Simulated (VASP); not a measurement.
# MnRuN2 (P4/mmm) in VASP: single point with PBE

Aim: the single point of MnRuN2 with PBE.

Everything below comes from runs of VASP 6.6.1. Logs are shortened: lines on timing, memory, paths and dates and some standing lists are left out, and cuts for length are marked.

### Step 1. The cell of the first run

The structure is tetragonal, space group P4/mmm (No. 123). Conventional cell: a = 2.958 Å, b = 2.958 Å, c = 4.355 Å, α = 90.00°, β = 90.00°, γ = 90.00°. Within 2.8 Å of Mn (site symmetry 4/mmm) lie 6 N at 2.09 to 2.18 Å. Ru (site symmetry 4/mmm) has 6 N at 2.09 to 2.18 Å within 2.8 Å. Within 2.8 Å of N (site symmetry 4/mmm) lie 4 Mn at 2.09 Å and 2 Ru at 2.18 Å. N (site symmetry 4/mmm) has 4 Ru at 2.09 Å and 2 Mn at 2.18 Å within 2.8 Å.

### Step 2. Single point, PBE, collinear spin, ferromagnetic start

INCAR

```
  ALGO = Normal
  EDIFF = 1E-6
  ENCUT = 600
  GGA = PE
  GGA_COMPAT = False
  ISIF = 2
  ISMEAR = 0
  ISPIN = 2
  LASPH = True
  LCHARG = False
  LMAXMIX = 4
  LORBIT = 11
  LREAL = False
  LWAVE = False
  MAGMOM = 4 1 0 0
  NBANDS = 30
  NELM = 200
  PREC = Accurate
  SIGMA = 0.15
```

KPOINTS

```
k-points
0
Gamma
  4 4 3
```

POSCAR

```
MnRuN2
1.0
    2.9584195129      0.0000000000      0.0000000000
    0.0000000000      2.9584195129      0.0000000000
    0.0000000000      0.0000000000      4.3549112733
Mn Ru N
1 1 2
Direct
    0.0000000000      0.0000000000      0.0000000000
    0.5000000000      0.5000000000      0.5000000000
    0.5000000000      0.5000000000      0.0000000000
    0.0000000000      0.0000000000      0.5000000000
```

Potentials or basis: VASP PAW PBE potentials, release 64 (Mn_pv, Ru_pv, N).

On the command line:

```bash
cat potpaw_PBE.64/Mn_pv/POTCAR potpaw_PBE.64/Ru_pv/POTCAR potpaw_PBE.64/N/POTCAR > POTCAR
mpirun -np 1 vasp_std > vasp.out
```

OUTCAR:

```text
EDIFF = 1E-6
   ENCUT = 600
   GGA = PE
   ISIF = 2
   ISMEAR = 0
   ISPIN = 2
   LASPH = True
   LORBIT = 11
   LREAL = False
   NELM = 200
   PREC = Accurate

 ion  position               nearest neighbor table
   1  0.000  0.000  0.000-   3 2.09   3 2.09   3 2.09   3 2.09   4 2.18   4 2.18   2 3.02   2 3.02
                             2 3.02   2 3.02   2 3.02   2 3.02   2 3.02   2 3.02
   2  0.500  0.500  0.500-   4 2.09   4 2.09   4 2.09   4 2.09   3 2.18   3 2.18   1 3.02   1 3.02
                             1 3.02   1 3.02   1 3.02   1 3.02   1 3.02   1 3.02
   3  0.500  0.500  0.000-   1 2.09   1 2.09   1 2.09   1 2.09   2 2.18   2 2.18
   4  0.000  0.000  0.500-   2 2.09   2 2.09   2 2.09   2 2.09   1 2.18   1 2.18

  LATTYP: Found a simple tetragonal cell.
 ALAT       =     2.9584195129
 C/A-ratio  =     1.4720398018

  Lattice vectors:

 A1 = (   2.9584195129,   0.0000000000,   0.0000000000)
 A2 = (   0.0000000000,   2.9584195129,   0.0000000000)
 A3 = (   0.0000000000,   0.0000000000,   4.3549112733)

Analysis of symmetry for initial positions (statically):
=====================================================================
 Subroutine PRICEL returns:
 Original cell was already a primitive cell.

 Routine SETGRP: Setting up the symmetry group for a
 simple tetragonal supercell.

 Subroutine GETGRP returns: Found 16 space group operations
 (whereof 16 operations were pure point group operations)
 out of a pool of 16 trial point group operations.

The static configuration has the point symmetry D_4h.

Analysis of symmetry for dynamics (positions and initial velocities):
=====================================================================
 Subroutine PRICEL returns:
 Original cell was already a primitive cell.

 Routine SETGRP: Setting up the symmetry group for a
 simple tetragonal supercell.

 Subroutine GETGRP returns: Found 16 space group operations
 (whereof 16 operations were pure point group operations)
 out of a pool of 16 trial point group operations.

The dynamic configuration has the point symmetry D_4h.

Analysis of structural, dynamic, and magnetic symmetry:
=====================================================================
 Subroutine PRICEL returns:
 Original cell was already a primitive cell.

 Routine SETGRP: Setting up the symmetry group for a
 simple tetragonal supercell.

 Subroutine GETGRP returns: Found 16 space group operations
 (whereof 16 operations were pure point group operations)
 out of a pool of 16 trial point group operations.

The overall configuration has the point symmetry D_4h.

 Subroutine INISYM returns: Found 16 space group operations
 (whereof 16 operations are pure point group operations),
 and found     1 'primitive' translations

----------------------------------------------------------------------------------------

                                     Primitive cell

  volume of cell :      38.1153

  direct lattice vectors                    reciprocal lattice vectors
     2.958419513  0.000000000  0.000000000     0.338018322  0.000000000  0.000000000
     0.000000000  2.958419513  0.000000000     0.000000000  0.338018322  0.000000000
     0.000000000  0.000000000  4.354911273     0.000000000  0.000000000  0.229625803

  length of vectors
     2.958419513  2.958419513  4.354911273     0.338018322  0.338018322  0.229625803

  position of ions in fractional coordinates (direct lattice)
     0.000000000  0.000000000  0.000000000
     0.500000000  0.500000000  0.500000000
     0.500000000  0.500000000  0.000000000
     0.000000000  0.000000000  0.500000000

  ion indices of the primitive-cell ions
   primitive index   ion index
                 1           1
                 2           2
                 3           3
                 4           4

----------------------------------------------------------------------------------------

 KPOINTS: k-points

Automatic generation of k-mesh.
 Grid dimensions read from file:
 generate k-points for:    4    4    3

 Generating k-lattice:

  Cartesian coordinates                     Fractional coordinates (reciprocal lattice)
     0.084504581  0.000000000  0.000000000     0.250000000  0.000000000  0.000000000
     0.000000000  0.084504581  0.000000000     0.000000000  0.250000000  0.000000000
     0.000000000  0.000000000  0.076541934     0.000000000  0.000000000  0.333333333

  Length of vectors
     0.084504581  0.084504581  0.076541934

  Shift w.r.t. Gamma in fractional coordinates (k-lattice)
     0.000000000  0.000000000  0.000000000

 Subroutine IBZKPT returns following result:
 ===========================================

 Found     12 irreducible k-points:

 Following reciprocal coordinates:
            Coordinates               Weight
  0.000000  0.000000  0.000000      1.000000
  0.250000  0.000000  0.000000      4.000000
  0.500000  0.000000  0.000000      2.000000
  0.250000  0.250000  0.000000      4.000000
  0.500000  0.250000  0.000000      4.000000
  0.500000  0.500000  0.000000      1.000000
  0.000000  0.000000  0.333333      2.000000
  0.250000  0.000000  0.333333      8.000000
  0.500000  0.000000  0.333333      4.000000
  0.250000  0.250000  0.333333      8.000000
  0.500000  0.250000  0.333333      8.000000
  0.500000  0.500000  0.333333      2.000000
   k-points           NKPTS =     12   k-points in BZ     NKDIM =     12   number of bands    NBANDS=     30
   number of dos      NEDOS =    301   number of ions     NIONS =      4
   total plane-waves  NPLWV =  20736
   dimension x,y,z NGX =    24 NGY =   24 NGZ =   36
   dimension x,y,z NGXF=    48 NGYF=   48 NGZF=   72
   ions per type =               1   1   2
   NGX,Y,Z   is equivalent  to a cutoff of  13.49, 13.49, 13.74 a.u.
   NGXF,Y,Z  is equivalent  to a cutoff of  26.97, 26.97, 27.49 a.u.
 SYSTEM =  unknown system
   PREC   = accura    normal or accurate (medium, high low for compatibility)
   ISTART =      0    job   : 0-new  1-cont  2-samecut
   ICHARG =      2    charge: 1-file 2-atom 10-const
   ISPIN  =      2    spin polarized calculation?
   LNONCOLLINEAR =      F non collinear calculations
   LSORBIT =      F    spin-orbit coupling
   LASPH  =      T    aspherical Exc in radial PAW
   ENCUT  =  600.0 eV  44.10 Ry    6.64 a.u.   5.91  5.91  8.70*2*pi/ulx,y,z
   NELM   =    200;   NELMIN=  2; NELMDL= -5     # of ELM steps
   EDIFF  = 0.1E-05   stopping-criterion for ELM
   LREAL  =      F    real-space projection
   EDIFFG = 0.1E-04   stopping-criterion for IOM
   NSW    =      0    number of steps for IOM
   IBRION =     -1    ionic relax: 0-MD 1-quasi-New 2-CG
   NFREE  =      0    steps in history (QN), initial steepest desc. (CG)
   ISIF   =      2    stress and relaxation
   ISYM   =      2    0-nonsym 1-usesym 2-fastsym
   POTIM  = 0.5000    time-step for ionic-motion
   TEBEG  =    0.0;   TEEND  =   0.0 temperature during run
   PSTRESS=    0.0 pullay stress
   NELECT =      37.0000    total number of electrons
   NUPDOWN=      -1.0000    fix difference up-down
   EMIN   =  10.00;   EMAX   =-10.00  energy-range for DOS
   EFERMI =   0.00;   METHOD = LEGACY
   ISMEAR =     0;   SIGMA  =   0.15  broadening in eV -4-tet -1-fermi 0-gaus
   EFERMI_NEDOS =   21; number of points for ismear=-14 and -15
   IALGO  =     38    algorithm
   IMIX   =      4    mixing-type and parameters
     AMIX     =   0.40;   BMIX     =  1.00
     AMIX_MAG =   1.60;   BMIX_MAG =  1.00
  volume/ion in A,a.u.               =       9.53        64.30
  Fermi-wavevector in a.u.,A,eV,Ry     =   1.620973  3.063195 35.750038  2.627554
  Thomas-Fermi vector in A             =   2.714825
   LORBIT       =     11    0 simple, 1 ext, 2 COOP (PROOUT), +10 PAW based schemes
   GGA     = PE    functional components
   LHFCALC =     F    Hartree Fock is set to
   AEXX    =    0.0000 exact exchange contribution
   IVDW    =     0    specifies the selected vdW correction
   LEPSILON=     F    determine dielectric tensor
   LRPA    =     F    only Hartree local field effects (RPA)
 spin polarized calculation
 Gauss-broadening in eV      SIGMA  =   0.15
  energy-cutoff  :      600.00
  volume of cell :       38.12
 maximum number of plane-waves:      1280
 NGX is ok and might be reduce to    24

 number of electron      36.9999996 magnetization       2.4692180

 Free energy of the ion-electron system (eV)
  ---------------------------------------------------
  ext. energy  EPLUGINS =         0.00000000
  ---------------------------------------------------
  free energy    TOTEN  =       -33.69631074 eV

  energy without entropy =      -33.65940391  energy(sigma->0) =      -33.67785733

 E-fermi :  10.7793     XC(G=0): -13.4401

 val. band max:       10.7357786068   @ k =   0.5000   0.0000   0.3333
 cond. band min:      10.7885556722   @ k =   0.5000   0.2500   0.0000
 fundamental gap:      0.0527770654
 Fermi energy:        10.7793415462

 spin component 1

 k-point     1 :       0.0000    0.0000    0.0000
  band No.  band energies     occupation
      1     -39.7862      1.00000
      2     -39.6930      1.00000
      3     -39.6930      1.00000
      4     -32.3283      1.00000
      5     -32.3283      1.00000
      6     -32.2553      1.00000
[... 22 lines left out ...]
     29      24.2102      0.00000
     30      24.5246      0.00000

 k-point     2 :       0.2500    0.0000    0.0000
  band No.  band energies     occupation
      1     -39.7828      1.00000
      2     -39.7275      1.00000
      3     -39.6891      1.00000
      4     -32.4570      1.00000
      5     -32.3125      1.00000
      6     -32.2444      1.00000
[... 22 lines left out ...]
     29      22.4519      0.00000
     30      23.8063      0.00000

 k-point     3 :       0.5000    0.0000    0.0000
  band No.  band energies     occupation
      1     -39.7795      1.00000
      2     -39.7618      1.00000
      3     -39.6852      1.00000
      4     -32.5834      1.00000
      5     -32.2966      1.00000
      6     -32.2336      1.00000
[... 263 lines left out ...]
      6     -32.2252      1.00000
[... 22 lines left out ...]
     29      22.6894      0.00000
     30      23.6434      0.00000

 k-point    12 :       0.5000    0.5000    0.3333
  band No.  band energies     occupation
      1     -39.7744      1.00000
      2     -39.7518      1.00000
      3     -39.7518      1.00000
      4     -32.5378      1.00000
      5     -32.5378      1.00000
      6     -32.2148      1.00000
[... 22 lines left out ...]
     29      21.8691      0.00000
     30      23.5914      0.00000
 Fermi energy:        10.7793415462

 spin component 2

 k-point     1 :       0.0000    0.0000    0.0000
  band No.  band energies     occupation
      1     -36.2285      1.00000
      2     -36.2285      1.00000
      3     -36.1574      1.00000
      4     -32.9089      1.00000
      5     -32.9088      1.00000
      6     -32.6838      1.00000
[... 22 lines left out ...]
     29      24.5801      0.00000
     30      25.1666      0.00000

 k-point     2 :       0.2500    0.0000    0.0000
  band No.  band energies     occupation
      1     -36.2699      1.00000
      2     -36.2234      1.00000
      3     -36.1526      1.00000
      4     -33.0358      1.00000
      5     -32.8938      1.00000
      6     -32.6739      1.00000
[... 22 lines left out ...]
     29      22.9918      0.00000
     30      24.1473      0.00000

 k-point     3 :       0.5000    0.0000    0.0000
  band No.  band energies     occupation
      1     -36.3111      1.00000
      2     -36.2182      1.00000
      3     -36.1478      1.00000
      4     -33.1605      1.00000
      5     -32.8786      1.00000
      6     -32.6641      1.00000
[... 286 lines left out ...]
     29      22.8261      0.00000
     30      23.7614      0.00000

 k-point    12 :       0.5000    0.5000    0.3333
  band No.  band energies     occupation
      1     -36.2979      1.00000
      2     -36.2979      1.00000
      3     -36.1417      1.00000
      4     -33.1167      1.00000
      5     -33.1166      1.00000
      6     -32.6455      1.00000
[... 22 lines left out ...]
     29      22.2317      0.00000
     30      23.9756      0.00000

------------------------ aborting loop because EDIFF is reached ----------------------------------------

  FORCE on cell =-STRESS in cart. coord.  units (eV):
  Direction    XX          YY          ZZ          XY          YZ          ZX
  --------------------------------------------------------------------------------------
  -------------------------------------------------------------------------------------
  Total        0.1618425      0.1618425      0.3535246      0.0000000     -0.0000000      0.0000000
  in kB        6.8030621      6.8030621     14.8604321      0.0000000     -0.0000000      0.0000000
  external PRESSURE =       9.4888521 kB  Pullay stress =       0.0000000 kB

 VOLUME and BASIS-vectors are now :
 -----------------------------------------------------------------------------
  energy-cutoff  :      600.00
  volume of cell :       38.12
      direct lattice vectors                 reciprocal lattice vectors
     2.958419513  0.000000000  0.000000000     0.338018322  0.000000000  0.000000000
     0.000000000  2.958419513  0.000000000     0.000000000  0.338018322  0.000000000
     0.000000000  0.000000000  4.354911273     0.000000000  0.000000000  0.229625803

 POSITION                                       TOTAL-FORCE (eV/Angst)
 -----------------------------------------------------------------------------------
      0.00000      0.00000      0.00000         0.000000      0.000000      0.000000
      1.47921      1.47921      2.17746         0.000000      0.000000      0.000000
      1.47921      1.47921      0.00000         0.000000      0.000000      0.000000
      0.00000      0.00000      2.17746         0.000000      0.000000      0.000000
 -----------------------------------------------------------------------------------
    total drift:                                0.000000     -0.000000     -0.000000

  FREE ENERGIE OF THE ION-ELECTRON SYSTEM (eV)
  ---------------------------------------------------
  free  energy   TOTEN  =       -33.6963107385 eV

  energy  without entropy=      -33.6594039137  energy(sigma->0) =      -33.67785733

 total charge

# of ion       s       p       d       tot
------------------------------------------
    1        0.271   6.290   5.017  11.578
    2        0.291   6.292   6.016  12.599
    3        1.235   2.425   0.000   3.660
    4        1.234   2.435   0.000   3.669
--------------------------------------------------
tot          3.032  17.442  11.033  31.506

 magnetization (x)

# of ion       s       p       d       tot
------------------------------------------
    1        0.026   0.019   3.192   3.237
    2       -0.001  -0.005  -0.668  -0.673
    3        0.004  -0.005   0.000  -0.001
    4        0.002  -0.128   0.000  -0.126
--------------------------------------------------
tot          0.031  -0.119   2.525   2.436
```

Run time: 30 s. Hardware: 1 thread of Intel Xeon (Emerald Rapids), shared host; peak memory 0.18 GiB.

What came out:

```yaml
Free_energy: -33.6963 eV
Pressure: 0.9 GPa
Net_moment: 2.47 μB per cell
Site_moments: Mn +3.24; Ru -0.67; N -0.00, -0.13 μB
Valence_electrons_inside_the_program's_atomic_spheres: Mn 11.58; Ru 12.60; N 3.66, 3.67
```

Levels at points of the mesh, in eV from the Fermi level:
Spin up:
| k point | band 17 | band 18 | band 19 | band 20 | band 21 | band 22 | band 23 | band 24 |
| --- | --- | --- | --- | --- | --- | --- | --- | --- |
| (0.00, 0.00, 0.00) | -2.40 | -1.95 | -1.95 | -1.91 | -1.27 | -0.72 | -0.72 | 0.89 |
| (0.50, 0.00, 0.00) | -1.10 | -0.90 | -0.88 | -0.13 | 0.81 | 1.51 | 2.56 | 5.47 |
| (0.50, 0.50, 0.00) | -2.03 | -1.94 | -1.28 | -1.14 | -1.14 | 0.61 | 0.65 | 1.84 |
Spin down:
```tsv
k point	band 15	band 16	band 17	band 18	band 19	band 20
(0.00, 0.00, 0.00)	-2.03	-2.03	-2.01	-1.72	-1.30	-1.06
(0.50, 0.00, 0.00)	-1.52	-0.87	0.32	0.81	1.01	1.02
(0.50, 0.50, 0.00)	-3.58	-2.88	-0.70	-0.31	0.32	1.10
```

Caveat: the k points lie up to 0.53 Å⁻¹ apart; an empty level that is flat over the whole mesh can mark a ghost state of the potentials, or a narrow d or f band; a cell with one magnetic atom can't hold antiferromagnetic order, which such compounds often take. With open d or f shells a metallic result of PBE can be an artefact of self-interaction; +U or a hybrid may open a gap.
